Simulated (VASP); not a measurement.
# Cd in VASP: single point with LDA

Aim: the single point of Cd with LDA.

Program: VASP 6.6.1. These are calculated values, not measurements. Logs are shortened: lines on timing, memory, paths and dates and some standing lists are left out, and cuts for length are marked.

**1. The cell of the first run**

The cell holds a slab with vacuum, 4 atoms: a = 2.979 Å, b = 2.979 Å, c = 27.426 Å, α = 90.00°, β = 90.00°, γ = 120.00°.

**2. Single point, LDA**

Contents of INCAR:

```
PREC = Accurate
ENCUT = 400
EDIFF = 1E-6
ISMEAR = 0
SIGMA = 0.1
LREAL = F
LASPH = T
NELM = 120
ALGO = Normal
ISIF = 2
LWAVE = F
LCHARG = T
LDIPOL = T
IDIPOL = 3
DIPOL = 0.5 0.5 0.500
GGA = CA
LELF = T
LVHAR = T
LVACPOTAV = T
NBANDS = 32
GGA_COMPAT = F
NELMDL = -8
```

Contents of KPOINTS:

```
Automatic mesh
0
Gamma
  7 7 1
```

Contents of POSCAR:

```
Cd
1.0
    2.9788700000      0.0000000000      0.0000000000
   -1.4894400000      2.5797800000      0.0000000000
    0.0000000000      0.0000000000     27.4264750000
Cd
4
Direct
    0.3333333333      0.6666666667      0.3463806413
    0.6666666667      0.3333333333      0.4487935471
    0.3333333333      0.6666666667      0.5512064529
    0.6666666667      0.3333333333      0.6536193587
```

Potentials or basis: VASP PAW LDA potentials, release 64 (Cd).

Launch:

```bash
$ cat potpaw_LDA.64/Cd/POTCAR > POTCAR
$ mpirun -np 1 vasp_std > vasp.out
```

OUTCAR:

```text
PREC = Accurate
   ENCUT = 400
   EDIFF = 1E-6
   ISMEAR = 0
   LREAL = F
   LASPH = T
   NELM = 120
   ISIF = 2
   GGA = CA
   NELMDL = -8

 ion  position               nearest neighbor table
   1  0.333  0.667  0.346-   2 3.29   2 3.29   2 3.29
   2  0.667  0.333  0.449-   3 3.29   1 3.29   3 3.29   1 3.29   3 3.29   1 3.29
   3  0.333  0.667  0.551-   2 3.29   4 3.29   2 3.29   4 3.29   2 3.29   4 3.29
   4  0.667  0.333  0.654-   3 3.29   3 3.29   3 3.29

  LATTYP: Found a hexagonal cell.
 ALAT       =     2.9788700000
 C/A-ratio  =     9.2070063480

  Lattice vectors:

 A1 = (   2.9788700000,   0.0000000000,   0.0000000000)
 A2 = (  -1.4894400000,   2.5797800000,   0.0000000000)
 A3 = (   0.0000000000,   0.0000000000,  27.4264750000)

Analysis of symmetry for initial positions (statically):
=====================================================================
 Subroutine PRICEL returns:
 Original cell was already a primitive cell.

 Routine SETGRP: Setting up the symmetry group for a
 hexagonal supercell.

 Subroutine GETGRP returns: Found 12 space group operations
 (whereof 12 operations were pure point group operations)
 out of a pool of 24 trial point group operations.

The static configuration has the point symmetry D_3d.

Analysis of symmetry for dynamics (positions and initial velocities):
=====================================================================
 Subroutine PRICEL returns:
 Original cell was already a primitive cell.

 Routine SETGRP: Setting up the symmetry group for a
 hexagonal supercell.

 Subroutine GETGRP returns: Found 12 space group operations
 (whereof 12 operations were pure point group operations)
 out of a pool of 24 trial point group operations.

The dynamic configuration has the point symmetry D_3d.

 Subroutine INISYM returns: Found 12 space group operations
 (whereof 12 operations are pure point group operations),
 and found     1 'primitive' translations

----------------------------------------------------------------------------------------

                                     Primitive cell

  volume of cell :     210.7678

  direct lattice vectors                    reciprocal lattice vectors
     2.978870000  0.000000000  0.000000000     0.335697765  0.193815627  0.000000000
    -1.489440000  2.579780000  0.000000000     0.000000000  0.387629953  0.000000000
     0.000000000  0.000000000 27.426475000     0.000000000  0.000000000  0.036461120

  length of vectors
     2.978870000  2.978875016 27.426475000     0.387630606  0.387629953  0.036461120

  position of ions in fractional coordinates (direct lattice)
     0.333333333  0.666666667  0.346380641
     0.666666667  0.333333333  0.448793547
     0.333333333  0.666666667  0.551206453
     0.666666667  0.333333333  0.653619359

  ion indices of the primitive-cell ions
   primitive index   ion index
                 1           1
                 2           2
                 3           3
                 4           4

----------------------------------------------------------------------------------------

 KPOINTS: Automatic mesh

Automatic generation of k-mesh.
 Grid dimensions read from file:
 generate k-points for:    7    7    1

 Generating k-lattice:

  Cartesian coordinates                     Fractional coordinates (reciprocal lattice)
     0.047956824  0.027687947  0.000000000     0.142857143  0.000000000  0.000000000
     0.000000000  0.055375708  0.000000000     0.000000000  0.142857143  0.000000000
     0.000000000  0.000000000  0.036461120     0.000000000  0.000000000  1.000000000

  Length of vectors
     0.055375801  0.055375708  0.036461120

  Shift w.r.t. Gamma in fractional coordinates (k-lattice)
     0.000000000  0.000000000  0.000000000

 Subroutine IBZKPT returns following result:
 ===========================================

 Found      8 irreducible k-points:

 Following reciprocal coordinates:
            Coordinates               Weight
  0.000000  0.000000  0.000000      1.000000
  0.142857  0.000000  0.000000      6.000000
  0.285714  0.000000  0.000000      6.000000
  0.428571  0.000000  0.000000      6.000000
  0.142857  0.142857  0.000000      6.000000
  0.285714  0.142857  0.000000     12.000000
  0.428571  0.142857  0.000000      6.000000
  0.285714  0.285714  0.000000      6.000000
   k-points           NKPTS =      8   k-points in BZ     NKDIM =      8   number of bands    NBANDS=     32
   number of dos      NEDOS =    301   number of ions     NIONS =      4
   total plane-waves  NPLWV =  72000
   dimension x,y,z NGX =    20 NGY =   20 NGZ =  180
   dimension x,y,z NGXF=    40 NGYF=   40 NGZF=  360
   ions per type =               4
   NGX,Y,Z   is equivalent  to a cutoff of  11.16, 11.16, 10.91 a.u.
   NGXF,Y,Z  is equivalent  to a cutoff of  22.32, 22.32, 21.82 a.u.
 SYSTEM =  unknown system
   PREC   = accura    normal or accurate (medium, high low for compatibility)
   ISTART =      0    job   : 0-new  1-cont  2-samecut
   ICHARG =      2    charge: 1-file 2-atom 10-const
   ISPIN  =      1    spin polarized calculation?
   LNONCOLLINEAR =      F non collinear calculations
   LSORBIT =      F    spin-orbit coupling
   LASPH  =      T    aspherical Exc in radial PAW
   ENCUT  =  400.0 eV  29.40 Ry    5.42 a.u.   4.86  4.86 44.73*2*pi/ulx,y,z
   NELM   =    120;   NELMIN=  2; NELMDL= -8     # of ELM steps
   EDIFF  = 0.1E-05   stopping-criterion for ELM
   LREAL  =      F    real-space projection
   EDIFFG = 0.1E-04   stopping-criterion for IOM
   NSW    =      0    number of steps for IOM
   IBRION =     -1    ionic relax: 0-MD 1-quasi-New 2-CG
   NFREE  =      0    steps in history (QN), initial steepest desc. (CG)
   ISIF   =      2    stress and relaxation
   ISYM   =      2    0-nonsym 1-usesym 2-fastsym
   POTIM  = 0.5000    time-step for ionic-motion
   TEBEG  =    0.0;   TEEND  =   0.0 temperature during run
   PSTRESS=    0.0 pullay stress
   NELECT =      48.0000    total number of electrons
   NUPDOWN=      -1.0000    fix difference up-down
   EMIN   =  10.00;   EMAX   =-10.00  energy-range for DOS
   EFERMI =   0.00;   METHOD = LEGACY
   ISMEAR =     0;   SIGMA  =   0.10  broadening in eV -4-tet -1-fermi 0-gaus
   EFERMI_NEDOS =   21; number of points for ismear=-14 and -15
   IALGO  =     38    algorithm
   IMIX   =      4    mixing-type and parameters
     AMIX     =   0.40;   BMIX     =  1.00
     AMIX_MAG =   1.60;   BMIX_MAG =  1.00
  volume/ion in A,a.u.               =      52.69       355.58
  Fermi-wavevector in a.u.,A,eV,Ry     =   0.999740  1.889235 13.598758  0.999481
  Thomas-Fermi vector in A             =   2.132050
   LORBIT       =      0    0 simple, 1 ext, 2 COOP (PROOUT), +10 PAW based schemes
   GGA     = CA    functional components
   LHFCALC =     F    Hartree Fock is set to
   AEXX    =    0.0000 exact exchange contribution
   IVDW    =     0    specifies the selected vdW correction
   LEPSILON=     F    determine dielectric tensor
   LRPA    =     F    only Hartree local field effects (RPA)
 non-spin polarized calculation
 Gauss-broadening in eV      SIGMA  =   0.10
  energy-cutoff  :      400.00
  volume of cell :      210.77
 maximum number of plane-waves:      3861
 NGX is ok and might be reduce to    20

 number of electron      47.9999998 magnetization

 dipolmoment           0.000000      0.000000     -0.000000 electrons x Angstroem

 Free energy of the ion-electron system (eV)
  ---------------------------------------------------
  ext. energy  EPLUGINS =         0.00000000
  ---------------------------------------------------
  free energy    TOTEN  =        -5.66447559 eV

  energy without entropy =       -5.65838525  energy(sigma->0) =       -5.66143042

 E-fermi :  -1.3981     XC(G=0):  -5.2372

 val. band max:       -1.4578416316   @ k =   0.1429   0.1429   0.0000
 cond. band min:      -1.2675216893   @ k =   0.2857   0.2857   0.0000
 fundamental gap:      0.1903199423
 Fermi energy:        -1.3980948995

 k-point     1 :       0.0000    0.0000    0.0000
  band No.  band energies     occupation
      1     -11.0775      2.00000
      2     -10.9889      2.00000
      3     -10.8995      2.00000
      4     -10.8527      2.00000
      5     -10.4569      2.00000
      6     -10.4569      2.00000
[... 24 lines left out ...]
     31       3.9493      0.00000
     32       5.6534      0.00000

 k-point     2 :       0.1429    0.0000    0.0000
  band No.  band energies     occupation
      1     -10.9068      2.00000
      2     -10.8193      2.00000
      3     -10.7332      2.00000
      4     -10.6989      2.00000
      5     -10.5246      2.00000
      6     -10.4930      2.00000
[... 24 lines left out ...]
     31       4.4064      0.00000
     32       6.1278      0.00000

 k-point     3 :       0.2857    0.0000    0.0000
  band No.  band energies     occupation
      1     -10.9909      2.00000
      2     -10.9113      2.00000
      3     -10.8352      2.00000
      4     -10.8088      2.00000
      5     -10.5893      2.00000
      6     -10.5623      2.00000
[... 24 lines left out ...]
     31       4.6607      0.00000
     32       5.5186      0.00000

 k-point     4 :       0.4286    0.0000    0.0000
  band No.  band energies     occupation
      1     -11.1823      2.00000
      2     -11.1030      2.00000
      3     -11.0343      2.00000
      4     -11.0115      2.00000
      5     -10.8396      2.00000
      6     -10.7596      2.00000
[... 24 lines left out ...]
     31       5.3664      0.00000
     32       5.5249      0.00000

 k-point     5 :       0.1429    0.1429    0.0000
  band No.  band energies     occupation
      1     -10.7161      2.00000
      2     -10.6728      2.00000
      3     -10.6491      2.00000
      4     -10.6033      2.00000
      5     -10.5397      2.00000
      6     -10.5252      2.00000
[... 24 lines left out ...]
     31       5.3076      0.00000
     32       6.3204      0.00000

 k-point     6 :       0.2857    0.1429    0.0000
  band No.  band energies     occupation
      1     -10.9056      2.00000
      2     -10.8308      2.00000
      3     -10.7714      2.00000
      4     -10.7402      2.00000
      5     -10.6860      2.00000
      6     -10.6267      2.00000
[... 24 lines left out ...]
     31       4.7391      0.00000
     32       5.3316      0.00000

 k-point     7 :       0.4286    0.1429    0.0000
  band No.  band energies     occupation
      1     -11.0045      2.00000
      2     -10.9203      2.00000
      3     -10.8718      2.00000
      4     -10.8361      2.00000
      5     -10.7935      2.00000
      6     -10.7175      2.00000
[... 24 lines left out ...]
     31       4.5740      0.00000
     32       5.0921      0.00000

 k-point     8 :       0.2857    0.2857    0.0000
  band No.  band energies     occupation
      1     -10.7190      2.00000
      2     -10.6493      2.00000
      3     -10.5803      2.00000
      4     -10.5471      2.00000
      5     -10.5088      2.00000
      6     -10.4874      2.00000
[... 24 lines left out ...]
     31       3.1442      0.00000
     32       3.8557      0.00000

------------------------ aborting loop because EDIFF is reached ----------------------------------------

  FORCE on cell =-STRESS in cart. coord.  units (eV):
  Direction    XX          YY          ZZ          XY          YZ          ZX
  --------------------------------------------------------------------------------------
  -------------------------------------------------------------------------------------
  Total       -3.8391695     -3.8391781     -2.3031955      0.0000074     -0.0000000     -0.0000000
  in kB      -29.1839215    -29.1839873    -17.5080258      0.0000566     -0.0000000     -0.0000000
  external PRESSURE =     -25.2919782 kB  Pullay stress =       0.0000000 kB

 VOLUME and BASIS-vectors are now :
 -----------------------------------------------------------------------------
  energy-cutoff  :      400.00
  volume of cell :      210.77
      direct lattice vectors                 reciprocal lattice vectors
     2.978870000  0.000000000  0.000000000     0.335697765  0.193815627  0.000000000
    -1.489440000  2.579780000  0.000000000     0.000000000  0.387629953  0.000000000
     0.000000000  0.000000000 27.426475000     0.000000000  0.000000000  0.036461120

 POSITION                                       TOTAL-FORCE (eV/Angst)
 -----------------------------------------------------------------------------------
     -0.00000      1.71985      9.50000         0.000000      0.000000      0.260604
      1.48943      0.85993     12.30882        -0.000000      0.000000     -0.136797
     -0.00000      1.71985     15.11765         0.000000     -0.000000      0.136797
      1.48943      0.85993     17.92648        -0.000000      0.000000     -0.260604
 -----------------------------------------------------------------------------------
    total drift:                                0.000000     -0.000000      0.000000

  FREE ENERGIE OF THE ION-ELECTRON SYSTEM (eV)
  ---------------------------------------------------
  free  energy   TOTEN  =        -5.6644755906 eV

  energy  without entropy=       -5.6583852483  energy(sigma->0) =       -5.66143042

 vacuum level on the upper side and lower side of the slab         2.794         2.794
```

Run time: 46 s. Hardware: 1 thread of Intel Xeon 8481C, shared host; peak memory 0.21 GiB.

What came out:

```yaml
Free_energy: -5.6645 eV
Largest_force: 0.261 eV/Å
Band_gap_on_the_k_mesh: zero (bands 24 and 25 overlap by 3.48 eV)
```

Forces in eV/Å, atoms in the order of the input:
```
Cd   0.000  0.000  0.261
Cd   0.000  0.000 -0.137
Cd   0.000  0.000  0.137
Cd   0.000  0.000 -0.261
```

Levels at points of the mesh, in eV from the Fermi level:
```tsv
k point	band 21	band 22	band 23	band 24	band 25	band 26	band 27	band 28
(0.00, 0.00, 0.00)	-8.28	-7.56	-6.18	-4.26	-1.97	0.53	2.87	3.96
```

The gap in the log of VASP goes by the Fermi energy; the results here count the filled bands.